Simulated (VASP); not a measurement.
# MnSb (P6_3/mmc) in VASP: a series of runs

MnSb is run at these levels: PBE; tasks: single point.

Everything below comes from runs of VASP 6.6.1. Logs are shortened: lines on timing, memory, paths and dates and some standing lists are left out, and cuts for length are marked.

### 1 The cell of the first run

The structure is hexagonal, space group P6_3/mmc (No. 194). Conventional cell: a = 4.140 Å, b = 4.140 Å, c = 5.790 Å, α = 90.00°, β = 90.00°, γ = 120.00°. Within 3.8 Å of Sb (site symmetry -6m2) lie 6 Mn at 2.79 Å and 6 Sb at 3.75 Å. Mn (site symmetry -3m) has 6 Sb at 2.79 Å and 2 Mn at 2.90 Å within 3.7 Å.

### 2 Single point, PBE

Input file INCAR:

```
ALGO     = Normal         # electronic algorithm
EDIFF    = 1E-6           # SCF threshold, eV
ENCUT    = 520            # plane-wave cutoff, eV
GGA      = PE             # functional
ISIF     = 2              # what is computed and relaxed
ISMEAR   = -1             # smearing method
LASPH    = T              # aspherical terms in the spheres
LCHARG   = T              # write CHGCAR
LELF     = T              # ELF
LREAL    = F              # projectors in reciprocal space
LVHAR    = T            
LWAVE    = F              # write WAVECAR
NBANDS   = 26             # bands
NELM     = 60             # most SCF steps
PREC     = Accurate       # precision mode
SIGMA    = 0.05           # smearing width, eV
```

Input file KPOINTS:

```
k-points
0
Gamma
  8 8 5
```

Input file POSCAR:

```
MnSb
1.0
    4.1400020900      0.0000000000      0.0000000000
   -2.0700010500      3.5853469800      0.0000000000
    0.0000000000      0.0000000000      5.7900000000
Sb Mn
2 2
Direct
    0.3333333300      0.6666666700      0.2500000000
    0.6666666700      0.3333333300      0.7500000000
    0.0000000000      0.0000000000      0.0000000000
    0.0000000000      0.0000000000      0.5000000000
```

Potentials or basis: VASP PAW PBE potentials, release 64 (Sb, Mn_pv).

The run is started by

```bash
$ cat potpaw_PBE.64/Sb/POTCAR potpaw_PBE.64/Mn_pv/POTCAR > POTCAR
$ mpirun -np 1 vasp_std > vasp.out
```

OUTCAR:

```text
EDIFF = 1E-6
   ENCUT = 520
   GGA = PE
   ISIF = 2
   ISMEAR = -1
   LASPH = T
   LREAL = F
   NELM = 60
   PREC = Accurate

 ion  position               nearest neighbor table
   1  0.333  0.667  0.250-   3 2.79   4 2.79   3 2.79   4 2.79   3 2.79   4 2.79   2 3.75   2 3.75
                             2 3.75   2 3.75   2 3.75   2 3.75
   2  0.667  0.333  0.750-   3 2.79   4 2.79   3 2.79   4 2.79   3 2.79   4 2.79   1 3.75   1 3.75
                             1 3.75   1 3.75   1 3.75   1 3.75
   3  0.000  0.000  0.000-   1 2.79   2 2.79   2 2.79   1 2.79   2 2.79   1 2.79   4 2.90   4 2.90

   4  0.000  0.000  0.500-   1 2.79   2 2.79   2 2.79   1 2.79   2 2.79   1 2.79   3 2.90   3 2.90

  LATTYP: Found a hexagonal cell.
 ALAT       =     4.1400020900
 C/A-ratio  =     1.3985500186

  Lattice vectors:

 A1 = (   4.1400020900,   0.0000000000,   0.0000000000)
 A2 = (  -2.0700010500,   3.5853469800,   0.0000000000)
 A3 = (   0.0000000000,   0.0000000000,   5.7900000000)

Analysis of symmetry for initial positions (statically):
=====================================================================
 Subroutine PRICEL returns:
 Original cell was already a primitive cell.

 Routine SETGRP: Setting up the symmetry group for a
 hexagonal supercell.

 Subroutine GETGRP returns: Found 24 space group operations
 (whereof 12 operations were pure point group operations)
 out of a pool of 24 trial point group operations.

The static configuration has the point symmetry D_3d.
 The point group associated with its full space group is D_6h.

Analysis of symmetry for dynamics (positions and initial velocities):
=====================================================================
 Subroutine PRICEL returns:
 Original cell was already a primitive cell.

 Routine SETGRP: Setting up the symmetry group for a
 hexagonal supercell.

 Subroutine GETGRP returns: Found 24 space group operations
 (whereof 12 operations were pure point group operations)
 out of a pool of 24 trial point group operations.

The dynamic configuration has the point symmetry D_3d.
 The point group associated with its full space group is D_6h.

 Subroutine INISYM returns: Found 24 space group operations
 (whereof 12 operations are pure point group operations),
 and found     1 'primitive' translations

----------------------------------------------------------------------------------------

                                     Primitive cell

  volume of cell :      85.9430

  direct lattice vectors                    reciprocal lattice vectors
     4.140002090  0.000000000  0.000000000     0.241545772  0.139456517  0.000000000
    -2.070001050  3.585346980  0.000000000     0.000000000  0.278913033  0.000000000
     0.000000000  0.000000000  5.790000000     0.000000000  0.000000000  0.172711572

  length of vectors
     4.140002090  4.140002091  5.790000000     0.278913033  0.278913033  0.172711572

  position of ions in fractional coordinates (direct lattice)
     0.333333330  0.666666670  0.250000000
     0.666666670  0.333333330  0.750000000
     0.000000000  0.000000000  0.000000000
     0.000000000  0.000000000  0.500000000

  ion indices of the primitive-cell ions
   primitive index   ion index
                 1           1
                 2           2
                 3           3
                 4           4

----------------------------------------------------------------------------------------

 KPOINTS: k-points

Automatic generation of k-mesh.
 Grid dimensions read from file:
 generate k-points for:    8    8    5

 Generating k-lattice:

  Cartesian coordinates                     Fractional coordinates (reciprocal lattice)
     0.030193221  0.017432065  0.000000000     0.125000000  0.000000000  0.000000000
     0.000000000  0.034864129  0.000000000     0.000000000  0.125000000  0.000000000
     0.000000000  0.000000000  0.034542314     0.000000000  0.000000000  0.200000000

  Length of vectors
     0.034864129  0.034864129  0.034542314

  Shift w.r.t. Gamma in fractional coordinates (k-lattice)
     0.000000000  0.000000000  0.000000000

 Subroutine IBZKPT returns following result:
 ===========================================

 Found     30 irreducible k-points:

 Following reciprocal coordinates:
            Coordinates               Weight
  0.000000  0.000000  0.000000      1.000000
  0.125000  0.000000  0.000000      6.000000
  0.250000  0.000000  0.000000      6.000000
  0.375000 -0.000000  0.000000      6.000000
  0.500000  0.000000  0.000000      3.000000
  0.125000  0.125000  0.000000      6.000000
[... 16 lines left out ...]
  0.250000  0.000000  0.400000     12.000000
  0.375000 -0.000000  0.400000     12.000000
 [... further k-points ...]
   k-points           NKPTS =     30   k-points in BZ     NKDIM =     30   number of bands    NBANDS=     26
   number of dos      NEDOS =    301   number of ions     NIONS =      4
   total plane-waves  NPLWV =  49152
   dimension x,y,z NGX =    32 NGY =   32 NGZ =   48
   dimension x,y,z NGXF=    64 NGYF=   64 NGZF=   96
   ions per type =               2   2
   NGX,Y,Z   is equivalent  to a cutoff of  12.85, 12.85, 13.78 a.u.
   NGXF,Y,Z  is equivalent  to a cutoff of  25.70, 25.70, 27.56 a.u.
 SYSTEM =  unknown system
   PREC   = accura    normal or accurate (medium, high low for compatibility)
   ISTART =      0    job   : 0-new  1-cont  2-samecut
   ICHARG =      2    charge: 1-file 2-atom 10-const
   ISPIN  =      1    spin polarized calculation?
   LNONCOLLINEAR =      F non collinear calculations
   LSORBIT =      F    spin-orbit coupling
   LASPH  =      T    aspherical Exc in radial PAW
   ENCUT  =  520.0 eV  38.22 Ry    6.18 a.u.   7.70  7.70 10.77*2*pi/ulx,y,z
   NELM   =     60;   NELMIN=  2; NELMDL= -5     # of ELM steps
   EDIFF  = 0.1E-05   stopping-criterion for ELM
   LREAL  =      F    real-space projection
   EDIFFG = 0.1E-04   stopping-criterion for IOM
   NSW    =      0    number of steps for IOM
   IBRION =     -1    ionic relax: 0-MD 1-quasi-New 2-CG
   NFREE  =      0    steps in history (QN), initial steepest desc. (CG)
   ISIF   =      2    stress and relaxation
   ISYM   =      2    0-nonsym 1-usesym 2-fastsym
   POTIM  = 0.5000    time-step for ionic-motion
   TEBEG  =    0.0;   TEEND  =   0.0 temperature during run
   PSTRESS=    0.0 pullay stress
   NELECT =      36.0000    total number of electrons
   NUPDOWN=      -1.0000    fix difference up-down
   EMIN   =  10.00;   EMAX   =-10.00  energy-range for DOS
   EFERMI =   0.00;   METHOD = LEGACY
   ISMEAR =    -1;   SIGMA  =   0.05  broadening in eV -4-tet -1-fermi 0-gaus
   EFERMI_NEDOS =   21; number of points for ismear=-14 and -15
   IALGO  =     38    algorithm
   IMIX   =      4    mixing-type and parameters
     AMIX     =   0.40;   BMIX     =  1.00
     AMIX_MAG =   1.60;   BMIX_MAG =  1.00
  volume/ion in A,a.u.               =      21.49       144.99
  Fermi-wavevector in a.u.,A,eV,Ry     =   1.224914  2.314752 20.414372  1.500414
  Thomas-Fermi vector in A             =   2.359971
   LORBIT       =      0    0 simple, 1 ext, 2 COOP (PROOUT), +10 PAW based schemes
   GGA     = PE    functional components
   LHFCALC =     F    Hartree Fock is set to
   AEXX    =    0.0000 exact exchange contribution
   IVDW    =     0    specifies the selected vdW correction
   LEPSILON=     F    determine dielectric tensor
   LRPA    =     F    only Hartree local field effects (RPA)
 non-spin polarized calculation
  energy-cutoff  :      520.00
  volume of cell :       85.94
 maximum number of plane-waves:      2350
 NGX is ok and might be reduce to    32
   NGX = 15   NGY = 15   NGZ = 21

 number of electron      36.0000013 magnetization

 Free energy of the ion-electron system (eV)
  ---------------------------------------------------
  ext. energy  EPLUGINS =         0.00000000
  ---------------------------------------------------
  free energy    TOTEN  =       -24.34227422 eV

  energy without entropy =      -24.24729005  energy(sigma->0) =      -24.29478214

 E-fermi :   7.1730     XC(G=0): -10.6621

 val. band max:        7.1618385683   @ k =   0.3750   0.1250   0.2000
 cond. band min:       7.1849781979   @ k =   0.2500   0.2500   0.2000
 fundamental gap:      0.0231396296
 Fermi energy:         7.1730318403

 k-point     1 :       0.0000    0.0000    0.0000
  band No.  band energies     occupation
      1     -40.5969      2.00000
      2     -40.5139      2.00000
      3     -40.3404      2.00000
      4     -40.3404      2.00000
      5     -40.3323      2.00000
      6     -40.3323      2.00000
[... 18 lines left out ...]
     25      10.7166      0.00000
     26      12.4500      0.00000

 k-point     2 :       0.1250    0.0000    0.0000
  band No.  band energies     occupation
      1     -40.5968      2.00000
      2     -40.5139      2.00000
      3     -40.3408      2.00000
      4     -40.3405      2.00000
      5     -40.3326      2.00000
      6     -40.3324      2.00000
[... 18 lines left out ...]
     25      11.8330      0.00000
     26      13.1062      0.00000

 k-point     3 :       0.2500    0.0000    0.0000
  band No.  band energies     occupation
      1     -40.5966      2.00000
      2     -40.5138      2.00000
      3     -40.3415      2.00000
      4     -40.3407      2.00000
      5     -40.3331      2.00000
      6     -40.3325      2.00000
[... 18 lines left out ...]
     25      11.8167      0.00000
     26      13.1068      0.00000

 k-point     4 :       0.3750   -0.0000    0.0000
  band No.  band energies     occupation
      1     -40.5964      2.00000
      2     -40.5137      2.00000
      3     -40.3422      2.00000
      4     -40.3409      2.00000
      5     -40.3337      2.00000
      6     -40.3326      2.00000
[... 18 lines left out ...]
     25      11.6778      0.00000
     26      12.4996      0.00000

 k-point     5 :       0.5000    0.0000    0.0000
  band No.  band energies     occupation
      1     -40.5964      2.00000
      2     -40.5137      2.00000
      3     -40.3425      2.00000
      4     -40.3410      2.00000
      5     -40.3339      2.00000
      6     -40.3326      2.00000
[... 18 lines left out ...]
     25      11.7243      0.00000
     26      12.1219      0.00000

 k-point     6 :       0.1250    0.1250    0.0000
  band No.  band energies     occupation
      1     -40.5967      2.00000
      2     -40.5138      2.00000
      3     -40.3413      2.00000
      4     -40.3407      2.00000
      5     -40.3329      2.00000
      6     -40.3325      2.00000
[... 427 lines left out ...]
 k-point    21 :       0.0000    0.0000    0.4000
  band No.  band energies     occupation
      1     -40.5683      2.00000
      2     -40.5427      2.00000
      3     -40.3377      2.00000
      4     -40.3377      2.00000
      5     -40.3351      2.00000
      6     -40.3351      2.00000
[... 18 lines left out ...]
     25      11.9872      0.00000
     26      12.9561      0.00000

 k-point    22 :       0.1250    0.0000    0.4000
  band No.  band energies     occupation
      1     -40.5682      2.00000
      2     -40.5426      2.00000
      3     -40.3379      2.00000
      4     -40.3377      2.00000
      5     -40.3354      2.00000
      6     -40.3352      2.00000
[... 18 lines left out ...]
     25      12.4009      0.00000
     26      12.7992      0.00000

 k-point    23 :       0.2500    0.0000    0.4000
  band No.  band energies     occupation
      1     -40.5681      2.00000
      2     -40.5425      2.00000
      3     -40.3386      2.00000
      4     -40.3379      2.00000
      5     -40.3360      2.00000
      6     -40.3353      2.00000
[... 18 lines left out ...]
     25      11.8485      0.00000
     26      12.2717      0.00000

 k-point    24 :       0.3750   -0.0000    0.4000
  band No.  band energies     occupation
      1     -40.5679      2.00000
      2     -40.5424      2.00000
      3     -40.3393      2.00000
      4     -40.3380      2.00000
      5     -40.3366      2.00000
      6     -40.3354      2.00000
[... 18 lines left out ...]
     25      11.3986      0.00000
     26      12.1099      0.00000

 [... further k-points ...]
[... 5 lines left out ...]
  --------------------------------------------------------------------------------------
  -------------------------------------------------------------------------------------
  Total       -7.2193399     -7.2193399    -11.2990285      0.0000000      0.0000000      0.0000000
  in kB     -134.5853402   -134.5853401   -210.6402549      0.0000002      0.0000000      0.0000000
  external PRESSURE =    -159.9369784 kB  Pullay stress =       0.0000000 kB

 VOLUME and BASIS-vectors are now :
 -----------------------------------------------------------------------------
  energy-cutoff  :      520.00
  volume of cell :       85.94
      direct lattice vectors                 reciprocal lattice vectors
     4.140002090  0.000000000  0.000000000     0.241545772  0.139456517  0.000000000
    -2.070001050  3.585346980  0.000000000     0.000000000  0.278913033  0.000000000
     0.000000000  0.000000000  5.790000000     0.000000000  0.000000000  0.172711572

 POSITION                                       TOTAL-FORCE (eV/Angst)
 -----------------------------------------------------------------------------------
     -0.00000      2.39023      1.44750         0.000000     -0.000000      0.000000
      2.07000      1.19512      4.34250        -0.000000      0.000000      0.000000
      0.00000      0.00000      0.00000        -0.000000      0.000000      0.000000
      0.00000      0.00000      2.89500        -0.000000      0.000000      0.000000
 -----------------------------------------------------------------------------------
    total drift:                               -0.000004      0.000002      0.000000

  FREE ENERGIE OF THE ION-ELECTRON SYSTEM (eV)
  ---------------------------------------------------
  free  energy   TOTEN  =       -24.3422742248 eV

  energy  without entropy=      -24.2472900511  energy(sigma->0) =      -24.29478214
```

Wall time 38 s (1 thread of AMD EPYC 9R45 (Zen 5), shared host); peak memory 0.21 GiB.

What came out:

- Free energy: -24.3423 eV
- Pressure: -16.0 GPa
- Band gap on the k mesh: zero (bands 18 and 19 overlap by 0.27 eV)

Caveat: the stress differs along the axes, from -21 to -13 GPa; spin-orbit coupling is left out, which moves the levels of the heavy elements; the run has no spin polarisation.

### 3 Single point, PBE, collinear spin, ferromagnetic start

Input file INCAR:

```
SYSTEM = MnSb
PREC = Accurate
ENCUT = 520
EDIFF = 1E-6
ISMEAR = -1
SIGMA = 0.05
LREAL = .False.
LASPH = .True.
NELM = 150
ALGO = Normal
ISIF = 2
LWAVE = .False.
LCHARG = .False.
ISPIN = 2
MAGMOM = 0 0 4.5 4.5
LORBIT = 11
LMAXMIX = 4
GGA = PE
NBANDS = 30
```

Input file KPOINTS:

```
regular mesh
0
Gamma
  8 8 5
  0 0 0
```

POSCAR is that of step 2.

Potentials or basis: VASP PAW PBE potentials, release 64 (Sb, Mn_pv).

The run is started by

```bash
$ cat potpaw_PBE.64/Sb/POTCAR potpaw_PBE.64/Mn_pv/POTCAR > POTCAR
$ mpirun -np 1 vasp_std > vasp.out
```

OUTCAR:

```text
SYSTEM = MnSb
   PREC = Accurate
   ENCUT = 520
   EDIFF = 1E-6
   ISMEAR = -1
   LREAL = .False.
   LASPH = .True.
   NELM = 150
   ISIF = 2
   ISPIN = 2
   LORBIT = 11
   GGA = PE

 ion  position               nearest neighbor table
   1  0.333  0.667  0.250-   3 2.79   4 2.79   3 2.79   4 2.79   3 2.79   4 2.79   2 3.75   2 3.75
                             2 3.75   2 3.75   2 3.75   2 3.75
   2  0.667  0.333  0.750-   3 2.79   4 2.79   3 2.79   4 2.79   3 2.79   4 2.79   1 3.75   1 3.75
                             1 3.75   1 3.75   1 3.75   1 3.75
   3  0.000  0.000  0.000-   1 2.79   2 2.79   2 2.79   1 2.79   2 2.79   1 2.79   4 2.90   4 2.90

   4  0.000  0.000  0.500-   1 2.79   2 2.79   2 2.79   1 2.79   2 2.79   1 2.79   3 2.90   3 2.90

  LATTYP: Found a hexagonal cell.
 ALAT       =     4.1400020900
 C/A-ratio  =     1.3985500186

  Lattice vectors:

 A1 = (   4.1400020900,   0.0000000000,   0.0000000000)
 A2 = (  -2.0700010500,   3.5853469800,   0.0000000000)
 A3 = (   0.0000000000,   0.0000000000,   5.7900000000)

Analysis of symmetry for initial positions (statically):
[... 1798 lines left out ...]
  -------------------------------------------------------------------------------------
  Total       -1.2765979     -1.2765979     -2.0766658      0.0000000     -0.0000000      0.0000000
  in kB      -23.7987626    -23.7987626    -38.7138962      0.0000000     -0.0000000      0.0000000
  external PRESSURE =     -28.7704738 kB  Pullay stress =       0.0000000 kB

 VOLUME and BASIS-vectors are now :
 -----------------------------------------------------------------------------
  energy-cutoff  :      520.00
  volume of cell :       85.94
      direct lattice vectors                 reciprocal lattice vectors
     4.140002090  0.000000000  0.000000000     0.241545772  0.139456517  0.000000000
    -2.070001050  3.585346980  0.000000000     0.000000000  0.278913033  0.000000000
     0.000000000  0.000000000  5.790000000     0.000000000  0.000000000  0.172711572

 POSITION                                       TOTAL-FORCE (eV/Angst)
 -----------------------------------------------------------------------------------
     -0.00000      2.39023      1.44750        -0.000000     -0.000000      0.000000
      2.07000      1.19512      4.34250        -0.000000      0.000000      0.000000
      0.00000      0.00000      0.00000         0.000000      0.000000      0.000000
      0.00000      0.00000      2.89500         0.000000      0.000000      0.000000
 -----------------------------------------------------------------------------------
    total drift:                               -0.000004      0.000002      0.000000

  FREE ENERGIE OF THE ION-ELECTRON SYSTEM (eV)
  ---------------------------------------------------
  free  energy   TOTEN  =       -26.3234427473 eV

  energy  without entropy=      -26.3022209749  energy(sigma->0) =      -26.31283186

 total charge

# of ion       s       p       d       tot
------------------------------------------
    1        1.142   1.265   0.041   2.448
    2        1.142   1.265   0.041   2.448
    3        0.273   6.209   5.033  11.515
    4        0.273   6.209   5.033  11.515
--------------------------------------------------
tot          2.831  14.948  10.148  27.927

 magnetization (x)

# of ion       s       p       d       tot
------------------------------------------
    1        0.012  -0.144   0.006  -0.126
    2        0.012  -0.144   0.006  -0.126
    3        0.037   0.027   3.346   3.410
    4        0.037   0.027   3.346   3.410
--------------------------------------------------
tot          0.099  -0.235   6.704   6.568
```

Wall time 88 s (1 thread of AMD EPYC 9R45 (Zen 5), shared host); peak memory 0.28 GiB.

Results:

| Property | Result |
| --- | --- |
| Free energy | -26.3234 eV |
| Pressure | -2.9 GPa |
| Net moment | 6.74 μB per cell |
| Site moments | Sb -0.13; Mn +3.41 μB |
| Valence electrons inside the program's atomic spheres | Sb 2.45; Mn 11.52 |

Stress tensor (GPa, compression positive):
```
-2.38  0.00  0.00
 0.00 -2.38  0.00
 0.00  0.00 -3.87
```

Caveat: spin-orbit coupling is left out, which moves the levels of the heavy elements; the run started ferromagnetic, and an antiferromagnetic order may lie lower in energy.

The gap in the log of VASP goes by the Fermi energy; the results here count the filled bands.